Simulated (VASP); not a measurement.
# AcCuO3: single point with LDA

The system is AcCuO3.

```
CELL_PARAMETERS angstrom
3.85058 0.00000 0.00000
0.00000 3.85058 0.00000
0.00000 0.00000 3.85058
ATOMIC_POSITIONS crystal
Ac 0.00000 0.00000 0.00000
Cu 0.50000 0.50000 0.50000
O 0.50000 0.50000 0.00000
O 0.50000 0.00000 0.50000
O 0.00000 0.50000 0.50000
```

```
Program             : VASP 6.6.1
Task                : single point
Functional          : LDA
Potentials or basis : VASP PAW LDA potentials, release 64 (Ac, Cu, O)
Cutoff              : 520 eV
k mesh              : 5 × 5 × 5
Occupations         : gaussian, width 0.05 eV
Spin                : collinear spin
Starting moments    : [0.0, 2.0, 0.0, 0.0, 0.0] μB
```

```yaml
Pressure: 0.9 GPa
Net_moment: 0.40 μB per cell
Site_moments: Ac -0.00; Cu +0.18; O +0.07 μB
Valence_electrons_inside_the_program's_atomic_spheres: Ac 8.33; Cu 10.07; O 4.97
```

Levels at points of the mesh, in eV from the Fermi level:
Spin up:
```csv
k point,band 16,band 17,band 18,band 19,band 20,band 21,band 22,band 23,band 24,band 25
"(0.00, 0.00, 0.00)",-2.35,-2.35,-2.35,-0.89,-0.89,-0.89,3.40,3.40,5.84,7.19
```
Spin down:
| k point | band 16 | band 17 | band 18 | band 19 | band 20 | band 21 | band 22 | band 23 | band 24 | band 25 |
| --- | --- | --- | --- | --- | --- | --- | --- | --- | --- | --- |
| (0.00, 0.00, 0.00) | -2.27 | -2.27 | -2.27 | -0.78 | -0.78 | -0.78 | 3.40 | 3.40 | 5.89 | 7.19 |

Run time: 59 s on 1 thread of AMD EPYC 7R43 64-Core Processor (Zen 3), on a shared host, peak memory 0.15 GiB.

Caveat: a moment this small can come from the mesh or the smearing; spin-orbit coupling is left out, which moves the levels of the heavy elements; semilocal functionals often make such compounds metallic where correlation or magnetic order opens a gap, which also shifts bond lengths. With open d or f shells a metallic result of LDA can be an artefact of self-interaction; +U or a hybrid may open a gap.
